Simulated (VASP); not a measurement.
# InAs (P1) in VASP: a series of runs

InAs is run at these levels: r2SCAN; tasks: single point.

All numbers are computed with VASP 6.6.1; they aren't measurements. Logs are shortened: lines on timing, memory, paths and dates and some standing lists are left out, and cuts for length are marked.

### Step 1. The cell of the first run

The typed cell holds 16 atoms: a = 8.640 Å, b = 8.640 Å, c = 8.640 Å, α = 60.00°, β = 60.00°, γ = 60.00°.

### Step 2. Single point, r2SCAN

Input file POSCAR:

```
InAs
1.0
    0.0000000000      6.1091809311      6.1091809311
    6.1091809311      0.0000000000      6.1091809311
    6.1091809311      6.1091809311      0.0000000000
In As
8 8
Direct
   -0.0033419374     -0.0099735956      0.0081931605
    0.0012203764      0.0059267356      0.4958154840
    0.0066699612      0.4901053077      0.0015949765
   -0.0080484603      0.5092814463      0.4969707943
    0.4989585403     -0.0008272795     -0.0016892608
    0.5026114032      0.0056400359      0.4874684567
    0.4962623524      0.4981712826      0.0010331172
    0.5055981374      0.4986063655      0.5042090805
    0.1249574221      0.1174045274      0.1363741735
    0.1306673528      0.1301969133      0.6221772678
    0.1380225941      0.6119350601      0.1301478887
    0.1231535796      0.6204752393      0.6242025802
    0.6210218756      0.1291489005      0.1170746141
    0.6234970846      0.1358048664      0.6237563665
    0.6143781044      0.6283596841      0.1299635760
    0.6244084998      0.6313796470      0.6261175668
```

Input file INCAR.step1:

```
PREC = Accurate ; ENCUT = 520
ISMEAR = -1 ; SIGMA = 0.052
LREAL = Auto ; LASPH = T
NELM = 80 ; NBANDS = 86
GGA = PE ; ALGO = Normal
EDIFF = 1E-4 ; LWAVE = T
LCHARG = F
```

Input file INCAR.step2:

```
PREC = Accurate ; ENCUT = 520
EDIFF = 1E-6 ; ISMEAR = -1
SIGMA = 0.052 ; LREAL = Auto
LASPH = T ; NELM = 80
ALGO = Normal ; ISIF = 2
LWAVE = F ; LCHARG = F
METAGGA = R2SCAN ; LMIXTAU = T
NBANDS = 86 ; ISTART = 1
```

Input file KPOINTS:

```
Automatic mesh
0
Gamma
  2 2 2
```

Potentials or basis: VASP PAW PBE potentials, release 64 (In_d, As).

Launch:

```console
> cat potpaw_PBE.64/In_d/POTCAR potpaw_PBE.64/As/POTCAR > POTCAR
> cp INCAR.step1 INCAR
> mpirun -np 1 vasp_std > vasp.out
> cp INCAR.step2 INCAR
> mpirun -np 1 vasp_std > vasp.out
```

OUTCAR:

```text
PREC = Accurate
   ENCUT = 520
   EDIFF = 1E-6
   ISMEAR = -1
   LREAL = Auto
   LASPH = T
   NELM = 80
   ISIF = 2
   METAGGA = R2SCAN
   ISTART = 1

 ion  position               nearest neighbor table
   1  0.997  0.990  0.008-  13 2.65  11 2.67   9 2.71  10 2.73
   2  0.001  0.006  0.496-   9 2.54  14 2.66  10 2.68  12 2.72
   3  0.007  0.490  0.002-   9 2.63  12 2.66  11 2.69  15 2.77
   4  0.992  0.509  0.497-  16 2.59  11 2.59  12 2.61  10 2.68
   5  0.499  0.999  0.998-  13 2.62  15 2.62   9 2.64  14 2.64
   6  0.503  0.006  0.487-  13 2.61  10 2.63  16 2.64  14 2.73
[... 8 lines left out ...]
  15  0.614  0.628  0.130-   5 2.62   8 2.64   7 2.66   3 2.77
  16  0.624  0.631  0.626-   4 2.59   8 2.64   6 2.64   7 2.65

  LATTYP: Found a face centered cubic cell.
 ALAT       =    12.2183618622

  Lattice vectors:

 A1 = (   0.0000000000,   6.1091809311,   6.1091809311)
 A2 = (   6.1091809311,   0.0000000000,   6.1091809311)
 A3 = (   6.1091809311,   6.1091809311,   0.0000000000)

Analysis of symmetry for initial positions (statically):
=====================================================================
 Subroutine PRICEL returns:
 Original cell was already a primitive cell.

 Routine SETGRP: Setting up the symmetry group for a
 face centered cubic supercell.

 Subroutine GETGRP returns: Found  1 space group operations
 (whereof  1 operations were pure point group operations)
 out of a pool of 48 trial point group operations.

The static configuration has the point symmetry C_1 .

Analysis of symmetry for dynamics (positions and initial velocities):
=====================================================================
 Subroutine PRICEL returns:
 Original cell was already a primitive cell.

 Routine SETGRP: Setting up the symmetry group for a
 face centered cubic supercell.

 Subroutine GETGRP returns: Found  1 space group operations
 (whereof  1 operations were pure point group operations)
 out of a pool of 48 trial point group operations.

The dynamic configuration has the point symmetry C_1 .

 Subroutine INISYM returns: Found  1 space group operations
 (whereof  1 operations are pure point group operations),
 and found     1 'primitive' translations

----------------------------------------------------------------------------------------

                                     Primitive cell

  volume of cell :     456.0148

  direct lattice vectors                    reciprocal lattice vectors
     0.000000000  6.109180931  6.109180931    -0.081844032  0.081844032  0.081844032
     6.109180931  0.000000000  6.109180931     0.081844032 -0.081844032  0.081844032
     6.109180931  6.109180931  0.000000000     0.081844032  0.081844032 -0.081844032

  length of vectors
     8.639686528  8.639686528  8.639686528     0.141758022  0.141758022  0.141758022

  position of ions in fractional coordinates (direct lattice)
     0.996658063  0.990026404  0.008193160
     0.001220376  0.005926736  0.495815484
     0.006669961  0.490105308  0.001594977
     0.991951540  0.509281446  0.496970794
     0.498958540  0.999172720  0.998310739
     0.502611403  0.005640036  0.487468457
[... 8 lines left out ...]
     0.614378104  0.628359684  0.129963576
     0.624408500  0.631379647  0.626117567

  ion indices of the primitive-cell ions
   primitive index   ion index
                 1           1
                 2           2
                 3           3
                 4           4
                 5           5
                 6           6
[... 8 lines left out ...]
                15          15
                16          16

----------------------------------------------------------------------------------------

 KPOINTS: Automatic mesh

Automatic generation of k-mesh.
 Grid dimensions read from file:
 generate k-points for:    2    2    2

 Generating k-lattice:

  Cartesian coordinates                     Fractional coordinates (reciprocal lattice)
    -0.040922016  0.040922016  0.040922016     0.500000000  0.000000000  0.000000000
     0.040922016 -0.040922016  0.040922016     0.000000000  0.500000000  0.000000000
     0.040922016  0.040922016 -0.040922016     0.000000000  0.000000000  0.500000000

  Length of vectors
     0.070879011  0.070879011  0.070879011

  Shift w.r.t. Gamma in fractional coordinates (k-lattice)
     0.000000000  0.000000000  0.000000000

 Subroutine IBZKPT returns following result:
 ===========================================

 Found      8 irreducible k-points:

 Following reciprocal coordinates:
            Coordinates               Weight
  0.000000  0.000000  0.000000      1.000000
  0.500000  0.000000  0.000000      1.000000
  0.000000  0.500000  0.000000      1.000000
  0.000000  0.000000  0.500000      1.000000
  0.500000  0.500000  0.500000      1.000000
  0.500000  0.500000  0.000000      1.000000
  0.000000  0.500000  0.500000      1.000000
  0.500000  0.000000  0.500000      1.000000
   k-points           NKPTS =      8   k-points in BZ     NKDIM =      8   number of bands    NBANDS=     86
   number of dos      NEDOS =    301   number of ions     NIONS =     16
   total plane-waves  NPLWV = 262144
   dimension x,y,z NGX =    64 NGY =   64 NGZ =   64
   dimension x,y,z NGXF=   128 NGYF=  128 NGZF=  128
   ions per type =               8   8
   NGX,Y,Z   is equivalent  to a cutoff of  12.31, 12.31, 12.31 a.u.
   NGXF,Y,Z  is equivalent  to a cutoff of  24.63, 24.63, 24.63 a.u.
 SYSTEM =  unknown system
   PREC   = accura    normal or accurate (medium, high low for compatibility)
   ISTART =      1    job   : 0-new  1-cont  2-samecut
   ICHARG =      0    charge: 1-file 2-atom 10-const
   ISPIN  =      1    spin polarized calculation?
   LNONCOLLINEAR =      F non collinear calculations
   LSORBIT =      F    spin-orbit coupling
   LASPH  =      T    aspherical Exc in radial PAW
   ENCUT  =  520.0 eV  38.22 Ry    6.18 a.u.  16.06 16.06 16.06*2*pi/ulx,y,z
   NELM   =     80;   NELMIN=  2; NELMDL=  0     # of ELM steps
   EDIFF  = 0.1E-05   stopping-criterion for ELM
   LREAL  =      T    real-space projection
   EDIFFG = 0.1E-04   stopping-criterion for IOM
   NSW    =      0    number of steps for IOM
   IBRION =     -1    ionic relax: 0-MD 1-quasi-New 2-CG
   NFREE  =      0    steps in history (QN), initial steepest desc. (CG)
   ISIF   =      2    stress and relaxation
   ISYM   =      2    0-nonsym 1-usesym 2-fastsym
   POTIM  = 0.5000    time-step for ionic-motion
   TEBEG  =    0.0;   TEEND  =   0.0 temperature during run
   PSTRESS=    0.0 pullay stress
   NELECT =     144.0000    total number of electrons
   NUPDOWN=      -1.0000    fix difference up-down
   EMIN   =  10.00;   EMAX   =-10.00  energy-range for DOS
   EFERMI =   0.00;   METHOD = LEGACY
   ISMEAR =    -1;   SIGMA  =   0.05  broadening in eV -4-tet -1-fermi 0-gaus
   EFERMI_NEDOS =   21; number of points for ismear=-14 and -15
   IALGO  =     38    algorithm
   IMIX   =      4    mixing-type and parameters
     AMIX     =   0.40;   BMIX     =  1.00
     AMIX_MAG =   1.60;   BMIX_MAG =  1.00
  volume/ion in A,a.u.               =      28.50       192.33
  Fermi-wavevector in a.u.,A,eV,Ry     =   1.114815  2.106694 16.909480  1.242812
  Thomas-Fermi vector in A             =   2.251413
   LORBIT       =      0    0 simple, 1 ext, 2 COOP (PROOUT), +10 PAW based schemes
   METAGGA = R2SCAN    functional components
   LHFCALC =     F    Hartree Fock is set to
   AEXX    =    0.0000 exact exchange contribution
   IVDW    =     0    specifies the selected vdW correction
   LEPSILON=     F    determine dielectric tensor
   LRPA    =     F    only Hartree local field effects (RPA)
 non-spin polarized calculation
  energy-cutoff  :      520.00
  volume of cell :      456.01
 maximum number of plane-waves:     12339
   NGX = 33   NGY = 33   NGZ = 33

 number of electron     144.0000005 magnetization

 Free energy of the ion-electron system (eV)
  ---------------------------------------------------
  ext. energy  EPLUGINS =         0.00000000
  ---------------------------------------------------
  free energy    TOTEN  =      -303.17643932 eV

  energy without entropy =     -303.14897912  energy(sigma->0) =     -303.16270922

 E-fermi :   4.0906     XC(G=0):  -9.5025

 val. band max:        4.0628023595   @ k =   0.0000   0.0000   0.0000
 cond. band min:       5.1552633618   @ k =   0.0000   0.0000   0.0000
 fundamental gap:      1.0924610023
 Fermi energy:         4.0906376068

 k-point     1 :       0.0000    0.0000    0.0000
  band No.  band energies     occupation
      1     -11.0914      2.00000
      2     -11.0618      2.00000
      3     -11.0310      2.00000
      4     -10.9824      2.00000
      5     -10.9708      2.00000
      6     -10.9449      2.00000
[... 76 lines left out ...]
     83       6.4734      0.00000
     84       8.1956      0.00000

 k-point     2 :       0.5000    0.0000    0.0000
  band No.  band energies     occupation
      1     -11.0776      2.00000
      2     -11.0476      2.00000
      3     -11.0195      2.00000
      4     -10.9845      2.00000
      5     -10.9661      2.00000
      6     -10.9408      2.00000
[... 511 lines left out ...]
     83       8.5260      0.00000
     84       8.6199      0.00000

 k-point     8 :       0.5000    0.0000    0.5000
  band No.  band energies     occupation
      1     -11.0794      2.00000
      2     -11.0409      2.00000
      3     -11.0146      2.00000
      4     -10.9775      2.00000
      5     -10.9556      2.00000
      6     -10.9352      2.00000
[... 76 lines left out ...]
     83       8.5798      0.00000
     84       8.6159      0.00000
 [bands above 84 left out]

------------------------ aborting loop because EDIFF is reached ----------------------------------------

  FORCE on cell =-STRESS in cart. coord.  units (eV):
  Direction    XX          YY          ZZ          XY          YZ          ZX
  --------------------------------------------------------------------------------------
  -------------------------------------------------------------------------------------
  Total        1.9175321      1.5888686      1.8250014     -0.3986097     -0.9471869     -0.9954832
  in kB        6.7371198      5.5823828      6.4120195     -1.4004882     -3.3278774     -3.4975630
  external PRESSURE =       6.2438407 kB  Pullay stress =       0.0000000 kB

 VOLUME and BASIS-vectors are now :
 -----------------------------------------------------------------------------
  energy-cutoff  :      520.00
  volume of cell :      456.01
      direct lattice vectors                 reciprocal lattice vectors
     0.000000000  6.109180931  6.109180931    -0.081844032  0.081844032  0.081844032
     6.109180931  0.000000000  6.109180931     0.081844032 -0.081844032  0.081844032
     6.109180931  6.109180931  0.000000000     0.081844032  0.081844032 -0.081844032

 POSITION                                       TOTAL-FORCE (eV/Angst)
 -----------------------------------------------------------------------------------
      6.09830      6.13882     12.13701        -0.174584     -0.061806      0.458470
      3.06523      3.03648      0.04366         0.429875      0.753876     -0.535760
      3.00389      0.05049      3.03489         0.363938     -0.436824     -0.075037
      6.14738      9.09610      9.17130        -0.224704      0.533054     -0.197478
     12.20299      9.14709      9.15235        -0.126249     -0.142712     -0.063216
      3.01249      6.04858      3.10500         0.427963      0.285006      0.099616
[... 8 lines left out ...]
      4.63273      4.54732      7.59211        -0.516119      0.464885      0.300564
      7.68228      7.63969      7.67184         0.095812     -0.201338     -0.116999
 -----------------------------------------------------------------------------------
    total drift:                               -0.006977     -0.025714     -0.047034

  FREE ENERGIE OF THE ION-ELECTRON SYSTEM (eV)
  ---------------------------------------------------
  free  energy   TOTEN  =      -303.1764393207 eV

  energy  without entropy=     -303.1489791204  energy(sigma->0) =     -303.16270922
```

Wall time 41 min (1 thread of Intel Xeon Platinum 8259CL at 2.50GHz (Skylake/Cascade Lake), shared host); peak memory 0.75 GiB.

Results:

```
Free energy   : -303.1764 eV
Pressure      : 0.6 GPa
Largest force : 1.220 eV/Å
```

Forces in eV/Å, atoms in the order of the input:
```
In  -0.175 -0.062  0.458
In   0.430  0.754 -0.536
In   0.364 -0.437 -0.075
In  -0.225  0.533 -0.197
In  -0.126 -0.143 -0.063
In   0.428  0.285  0.100
In  -0.135  0.434  0.714
In   0.354 -0.616  0.044
As  -0.587 -0.685  0.194
As   0.212 -0.030 -0.481
As   0.321 -1.105 -0.406
As   0.432  0.241  0.439
As  -0.204  0.381  0.102
As  -0.669  0.186 -0.477
As  -0.516  0.465  0.301
As   0.096 -0.201 -0.117
```

Stress tensor (GPa, compression positive):
```
 0.67 -0.14 -0.35
-0.14  0.56 -0.33
-0.35 -0.33  0.64
```

Caveat: the k points lie up to 0.45 Å⁻¹ apart; the PAW data sets were made with another functional, which shifts forces and pressure a little; spin-orbit coupling is left out, which moves the levels of the heavy elements.

(Part 1 of 2 ends here.)
